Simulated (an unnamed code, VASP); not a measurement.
# Two plane-wave programs on BiTe

```
CELL_PARAMETERS angstrom
4.85145 0.00000 0.00000
-2.42573 4.20148 0.00000
0.00000 0.00000 9.87157
ATOMIC_POSITIONS crystal
Bi 0.66669 0.00000 0.66667
Bi 0.00000 0.66669 0.33333
Bi 0.33331 0.33331 0.00000
Te 0.66689 0.00000 0.16667
Te 0.00000 0.66689 0.83333
Te 0.33311 0.33311 0.50000
```

Alike in both runs: functional PBE; k mesh 6 × 6 × 2; occupations gaussian, width 0.1 eV; no spin polarisation.

The unnamed code relaxed the structure, and its values are those at the end. VASP's run is a single point on that final structure, the one shown.

|  | VASP | unnamed code |
| --- | --- | --- |
| version | VASP 6.6.1 | unnamed code |
| potentials or method | VASP PAW PBE potentials, release 64 (Bi_d, Te) | scalar-relativistic, plane waves, PAW |
| plane-wave cutoff (eV) | 520 | 420 |
| valence electrons in the cell | 63 | 93 |

The unnamed code gave:

- gap on the k mesh at the Fermi level (eV): none
- pressure (GPa): 0.0

Estimate VASP's values.

gap on the k mesh at the Fermi level (eV): none; pressure (GPa): -0.1.

A gap of «none» marks a metal or a gap that the smearing closes. VASP's potentials hold 63 valence electrons a cell and the unnamed code's 93, so a difference there can come from the potentials and not from the codes.

Spin-orbit coupling is off throughout.

Time and hardware:

|  | unnamed code | VASP |
| --- | --- | --- |
| wall time | 72 s | not given |
| run on | 1 thread | 1 core |
| processor | Intel Xeon 6975P-C (Granite Rapids) | Intel Xeon Platinum 8488C (Sapphire Rapids) |
| launch command | `dft run input.yaml --threads 1 --pin off --max-ram 2560MiB --backend cpu --events-out ev --progress --plain --runs-dir out` | `mpirun -np 1 vasp_std > vasp.out` |

Each run was timed once on a shared host, so it is rough. The unnamed code's time covers its whole relaxation, of 11 steps. The unnamed code was a development build. These times show the scale of the cost.
